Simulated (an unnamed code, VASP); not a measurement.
Ta: VASP beside the unnamed code

INCAR

```
  ALGO = Normal
  EDIFF = 1E-6
  ENCUT = 520
  ISIF = 2
  ISMEAR = 0
  LASPH = True
  LCHARG = True
  LELF = True
  LREAL = False
  LVHAR = True
  LWAVE = False
  NBANDS = 12
  NELM = 100
  PREC = Accurate
  SIGMA = 0.1
```

File KPOINTS:

```
k-points
0
Gamma
  14 14 14
```

POSCAR

```
Ta
1.0
   -1.6276710318      1.6276710318      1.6276710318
    1.6276710318     -1.6276710318      1.6276710318
    1.6276710318      1.6276710318     -1.6276710318
Ta
1
Direct
    0.0000000000      0.0000000000      0.0000000000
```

Input for the unnamed code:

```yaml
crystal:
  lattice:
    - [-1.6276710318, 1.6276710318, 1.6276710318]
    - [1.6276710318, -1.6276710318, 1.6276710318]
    - [1.6276710318, 1.6276710318, -1.6276710318]
  atoms:
    - { symbol: Ta, position: [0.0, 0.0, 0.0] }
hamiltonian:
  xc: lda
  pseudopotentials:
    kind: paw
    paw:
      Ta: "pseudopotentials/Ta.paw"
basis:
  ecutwfc: 420
  fft_grid_basis: typed
kpoints:
  mp_grid: { grid: [14, 14, 14], shift: [0, 0, 0] }
magnetization:
  spin_polarized: false
scf:
  occupations: { method: gaussian, width: 0.1 }
  lower_state_search: "off"
output:
  stress: true
```

Alike in both runs: task single point; functional LDA; k mesh 14 × 14 × 14; occupations gaussian, width 0.1 eV; no spin polarisation.

|  | VASP | unnamed code |
| --- | --- | --- |
| version | VASP 6.6.1 | unnamed code |
| potentials or method | VASP PAW LDA potentials, release 64 (Ta_pv), cutoff 520 eV | plane waves (420 eV) with PAW, scalar-relativistic |
| valence electrons in the cell | 11 | 13 |

|  | VASP | unnamed code | unnamed code less VASP |
| --- | --- | --- | --- |
| pressure (GPa) | 0.9 | 0.0 | -0.89 |

LDA's correlation is that of Perdew and Zunger in VASP and of Perdew and Wang (1992) in the unnamed code. VASP's potentials hold 11 valence electrons a cell and the unnamed code's 13, so a difference there can come from the potentials and not from the codes.

Neither program's run includes spin-orbit coupling.

Run times:

- unnamed code: 0.73 s of wall time on 2 threads of an Arm Neoverse V1, started by `dft run input.yaml --threads 2 --pin off --max-ram 5120MiB --backend cpu --events-out ev --progress --plain --runs-dir out`.

Each time is that of a single run on a host shared with other jobs, which can slow it. A run may also have computed things that aren't shown. The unnamed code was a development build. These times show the scale of the cost.
